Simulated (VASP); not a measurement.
# Sn2Te3O (R-3m) in VASP: notebook, part 2 of 3

VASP 6.6.1.

**4. Single point, PBE**

This run uses another cell than the first one, of 26.23 Å³/atom.

Input file INCAR:

```
  PREC = Accurate
  ENCUT = 600
  EDIFF = 1E-6
  ISMEAR = 0
  SIGMA = 0.1
  LREAL = F
  LASPH = T
  NELM = 120
  ALGO = Normal
  ISIF = 2
  LWAVE = F
  LCHARG = F
  GGA = PE
  NBANDS = 35
  GGA_COMPAT = F
```

Input file KPOINTS:

```
regular mesh
0
Gamma
  6 6 6
```

Input file POSCAR:

```
Sn2Te3O
1.0
    3.5096076893      2.0262729442      3.6886755827
   -3.5096076893      2.0262729442      3.6886755827
    0.0000000000     -4.0525458883      3.6886755827
Sn Te O
2 3 1
Direct
    0.1336987417      0.1336987417      0.1336987417
    0.8663012583      0.8663012583      0.8663012583
    0.0000000000      0.5000000000      0.5000000000
    0.5000000000      0.0000000000      0.5000000000
    0.5000000000      0.5000000000      0.0000000000
    0.5000000000      0.5000000000      0.5000000000
```

Potentials or basis: VASP PAW PBE potentials, release 64 (Sn_d, Te, O).

The run is started by

```console
$ cat potpaw_PBE.64/Sn_d/POTCAR potpaw_PBE.64/Te/POTCAR potpaw_PBE.64/O/POTCAR > POTCAR
$ mpirun -np 1 vasp_std > vasp.out
```

OUTCAR:

```text
PREC = Accurate
   ENCUT = 600
   EDIFF = 1E-6
   ISMEAR = 0
   LREAL = F
   LASPH = T
   NELM = 120
   ISIF = 2
   GGA = PE

 ion  position               nearest neighbor table
   1  0.134  0.134  0.134-   2 2.96   3 3.00   4 3.00   5 3.00
   2  0.866  0.866  0.866-   1 2.96   3 3.00   4 3.00   5 3.00
   3  0.000  0.500  0.500-   6 2.74   6 2.74   1 3.00   2 3.00   5 3.51   5 3.51   4 3.51   4 3.51

   4  0.500  0.000  0.500-   6 2.74   6 2.74   1 3.00   2 3.00   5 3.51   5 3.51   3 3.51   3 3.51

   5  0.500  0.500  0.000-   6 2.74   6 2.74   1 3.00   2 3.00   4 3.51   3 3.51   4 3.51   3 3.51

   6  0.500  0.500  0.500-   5 2.74   5 2.74   3 2.74   4 2.74   4 2.74   3 2.74

  LATTYP: Found a trigonal (rhomboedric) cell.
 ALAT       =     5.4799138434
 COS(alpha) =     0.1796490591

  Lattice vectors:

 A1 = (   3.5096076893,   2.0262729442,   3.6886755827)
 A2 = (  -3.5096076893,   2.0262729442,   3.6886755827)
 A3 = (   0.0000000000,  -4.0525458883,   3.6886755827)

Analysis of symmetry for initial positions (statically):
=====================================================================
 Subroutine PRICEL returns:
 Original cell was already a primitive cell.

 Routine SETGRP: Setting up the symmetry group for a
 trigonal (rhombohedral) supercell.

 Subroutine GETGRP returns: Found 12 space group operations
 (whereof 12 operations were pure point group operations)
 out of a pool of 12 trial point group operations.

The static configuration has the point symmetry D_3d.

Analysis of symmetry for dynamics (positions and initial velocities):
=====================================================================
 Subroutine PRICEL returns:
 Original cell was already a primitive cell.

 Routine SETGRP: Setting up the symmetry group for a
 trigonal (rhombohedral) supercell.

 Subroutine GETGRP returns: Found 12 space group operations
[... 133 lines left out ...]
  Fermi-wavevector in a.u.,A,eV,Ry     =   1.131748  2.138694 17.427081  1.280854
  Thomas-Fermi vector in A             =   2.268448
   LORBIT       =      0    0 simple, 1 ext, 2 COOP (PROOUT), +10 PAW based schemes
   GGA     = PE    functional components
   LHFCALC =     F    Hartree Fock is set to
   AEXX    =    0.0000 exact exchange contribution
   IVDW    =     0    specifies the selected vdW correction
   LEPSILON=     F    determine dielectric tensor
   LRPA    =     F    only Hartree local field effects (RPA)
 non-spin polarized calculation
 Gauss-broadening in eV      SIGMA  =   0.10
  energy-cutoff  :      600.00
  volume of cell :      157.39
 maximum number of plane-waves:      5264
 NGX is ok and might be reduce to    48

 number of electron      51.9999993 magnetization

 Free energy of the ion-electron system (eV)
  ---------------------------------------------------
  ext. energy  EPLUGINS =         0.00000000
  ---------------------------------------------------
  free energy    TOTEN  =       -21.11310946 eV

  energy without entropy =      -21.10427002  energy(sigma->0) =      -21.10868974

 E-fermi :   7.0231     XC(G=0):  -9.8842

 val. band max:        7.0109971701   @ k =   0.1667   0.1667   0.0000
 cond. band min:       7.0463887984   @ k =   0.1667   0.1667   0.1667
 fundamental gap:      0.0353916283
 Fermi energy:         7.0230766062

 k-point     1 :       0.0000    0.0000    0.0000
  band No.  band energies     occupation
      1     -14.9995      2.00000
      2     -14.9284      2.00000
      3     -14.9284      2.00000
      4     -14.9072      2.00000
      5     -14.9072      2.00000
      6     -14.8914      2.00000
[... 901 lines left out ...]
     34      12.2864      0.00000
     35      13.1428      0.00000

 [... further k-points ...]

------------------------ aborting loop because EDIFF is reached ----------------------------------------

  FORCE on cell =-STRESS in cart. coord.  units (eV):
  Direction    XX          YY          ZZ          XY          YZ          ZX
  --------------------------------------------------------------------------------------
  -------------------------------------------------------------------------------------
  Total       -0.0566520     -0.0566520     -0.0960515      0.0000000     -0.0000000      0.0000000
  in kB       -0.5766969     -0.5766969     -0.9777697      0.0000000     -0.0000000      0.0000000
  external PRESSURE =      -0.7103879 kB  Pullay stress =       0.0000000 kB

 VOLUME and BASIS-vectors are now :
 -----------------------------------------------------------------------------
  energy-cutoff  :      600.00
  volume of cell :      157.39
      direct lattice vectors                 reciprocal lattice vectors
     3.509607689  2.026272944  3.688675583     0.142466066  0.082252821  0.090366671
    -3.509607689  2.026272944  3.688675583    -0.142466066  0.082252821  0.090366671
     0.000000000 -4.052545888  3.688675583     0.000000000 -0.164505643  0.090366671

 POSITION                                       TOTAL-FORCE (eV/Angst)
 -----------------------------------------------------------------------------------
      0.00000      0.00000      1.47951        -0.000000      0.000000      0.008806
      0.00000      0.00000      9.58651        -0.000000     -0.000000     -0.008806
     -1.75480     -1.01314      3.68868        -0.000000      0.000000     -0.000000
      1.75480     -1.01314      3.68868        -0.000000      0.000000      0.000000
      0.00000      2.02627      3.68868        -0.000000      0.000000      0.000000
      0.00000      0.00000      5.53301         0.000000      0.000000     -0.000000
 -----------------------------------------------------------------------------------
    total drift:                                0.000000      0.000000     -0.000000

  FREE ENERGIE OF THE ION-ELECTRON SYSTEM (eV)
  ---------------------------------------------------
  free  energy   TOTEN  =       -21.1131094613 eV

  energy  without entropy=      -21.1042700160  energy(sigma->0) =      -21.10868974
```

OSZICAR:

```text
N       E                     dE             d eps       ncg     rms          rms(c)
DAV:   1     0.517493374723E+03    0.51749E+03   -0.25045E+04  2294   0.186E+03
DAV:   2     0.620530886123E+02   -0.45544E+03   -0.43879E+03  2280   0.491E+02
DAV:   3    -0.177560564724E+02   -0.79809E+02   -0.76755E+02  2773   0.169E+02
DAV:   4    -0.230947667837E+02   -0.53387E+01   -0.52426E+01  2546   0.447E+01
DAV:   5    -0.232612725529E+02   -0.16651E+00   -0.16619E+00  2909   0.854E+00    0.131E+01
DAV:   6    -0.234349129527E+02   -0.17364E+00   -0.17651E+01  2537   0.200E+01    0.163E+01
DAV:   7    -0.212019227330E+02    0.22330E+01   -0.21629E+01  2538   0.106E+01    0.710E+00
DAV:   8    -0.211007126029E+02    0.10121E+00   -0.12749E+00  2610   0.501E+00    0.105E+00
DAV:   9    -0.211156419440E+02   -0.14929E-01   -0.13499E-01  2424   0.152E+00    0.936E-01
DAV:  10    -0.211192137869E+02   -0.35718E-02   -0.65862E-03  3165   0.427E-01    0.125E+00
DAV:  11    -0.211128910735E+02    0.63227E-02   -0.15951E-02  2981   0.787E-01    0.521E-01
DAV:  12    -0.211131504265E+02   -0.25935E-03   -0.24245E-03  2336   0.194E-01    0.165E-01
DAV:  13    -0.211131220119E+02    0.28415E-04   -0.10464E-04  2765   0.714E-02    0.132E-01
DAV:  14    -0.211131097383E+02    0.12274E-04   -0.50368E-05  2152   0.323E-02    0.508E-02
DAV:  15    -0.211131094613E+02    0.27702E-06   -0.91470E-06  2139   0.198E-02
   1 F= -.21113109E+02 E0= -.21108690E+02  d E =-.883945E-02
```

stdout:

```text
POSCAR found type information on POSCAR SnTeO
 POSCAR found :  3 types and       6 ions
 scaLAPACK will be used
 LDA part: xc-table for (Slater+PW92), standard interpolation
 POSCAR, INCAR and KPOINTS ok, starting setup
 FFT: planning ... GRIDC
 FFT: planning ... GRID_SOFT
 FFT: planning ... GRID
 WAVECAR not read
 entering main loop
```

Wall time 8.1 min (1 thread of Oxide Virtual Turin-like, shared host); peak memory 0.4 GiB.

What came out:

| Property | Result |
| --- | --- |
| Free energy | -21.1131 eV |
| Pressure | -0.1 GPa |
| Largest force | 0.009 eV/Å |
| Band gap on the k mesh | zero (bands 26 and 27 overlap by 0.80 eV) |

Forces on the atoms (eV/Å):
```
Sn   0.000  0.000  0.009
Sn   0.000  0.000 -0.009
Te   0.000  0.000  0.000
Te   0.000  0.000  0.000
Te   0.000  0.000  0.000
O    0.000  0.000  0.000
```

Levels at points of the mesh, in eV from the Fermi level:
```tsv
k point	band 22	band 23	band 24	band 25	band 26	band 27	band 28	band 29	band 30	band 31
(0.00, 0.00, 0.00)	-1.93	-1.93	-1.51	-1.08	-0.42	-0.42	-0.13	1.19	2.01	2.01
(0.50, 0.00, 0.00)	-2.65	-2.54	-1.25	-1.18	-0.87	0.87	0.87	1.42	1.60	1.81
(0.50, 0.50, 0.00)	-2.63	-2.29	-2.13	-1.76	-0.78	0.48	0.65	1.49	1.70	1.92
(0.50, 0.50, 0.50)	-2.29	-1.07	-1.07	0.07	0.12	0.58	0.75	0.75	2.20	2.20
```

Caveat: spin-orbit coupling is left out, which moves the levels of the heavy elements.

**5. Single point, PBE**

This run uses another cell than the first one, of 26.23 Å³/atom.

Input file INCAR:

```
SYSTEM = Sn2Te3O
  ALGO = Normal
  EDIFF = 1E-6
  ENCUT = 600
  GGA = PE
  GGA_COMPAT = .FALSE.
  ISIF = 2
  ISMEAR = 0
  LASPH = .TRUE.
  LCHARG = .FALSE.
  LREAL = .FALSE.
  LWAVE = .FALSE.
  NBANDS = 35
  NELM = 120
  PREC = Accurate
  SIGMA = 0.1
```

Input file KPOINTS:

```
k-points
0
G
  6 6 6
  0 0 0
```

POSCAR is that of step 4.

The run is started by

```console
$ cat potpaw_PBE.64/Sn_d/POTCAR potpaw_PBE.64/Te/POTCAR potpaw_PBE.64/O/POTCAR > POTCAR
$ mpirun -np 1 vasp_std > vasp.out
```

Run time: 6.5 min. Hardware: 1 thread of Oxide Virtual Turin-like, shared host; peak memory 0.4 GiB.

Results (log left out):

| Property | Result |
| --- | --- |
| Free energy | -21.1131 eV |
| Pressure | -0.1 GPa |
| Largest force | 0.009 eV/Å |
| Band gap on the k mesh | zero (bands 26 and 27 overlap by 0.80 eV) |

Forces in eV/Å, atoms in the order of the input:
```
Sn   0.000  0.000  0.009
Sn   0.000  0.000 -0.009
Te   0.000  0.000  0.000
Te   0.000  0.000  0.000
Te   0.000  0.000  0.000
O    0.000  0.000  0.000
```

Levels at points of the mesh, in eV from the Fermi level:
```csv
k point,band 24,band 25,band 26,band 27,band 28,band 29
"(0.00, 0.00, 0.00)",-1.51,-1.08,-0.42,-0.42,-0.13,1.19
"(0.50, 0.00, 0.00)",-1.25,-1.18,-0.87,0.87,0.87,1.42
"(0.50, 0.50, 0.00)",-2.13,-1.76,-0.78,0.48,0.65,1.49
"(0.50, 0.50, 0.50)",-1.07,0.07,0.12,0.58,0.75,0.75
```

Caveat: spin-orbit coupling is left out, which moves the levels of the heavy elements.

(Continued in part 3 of 3.)

The gap in the log of VASP goes by the Fermi energy; the results here count the filled bands.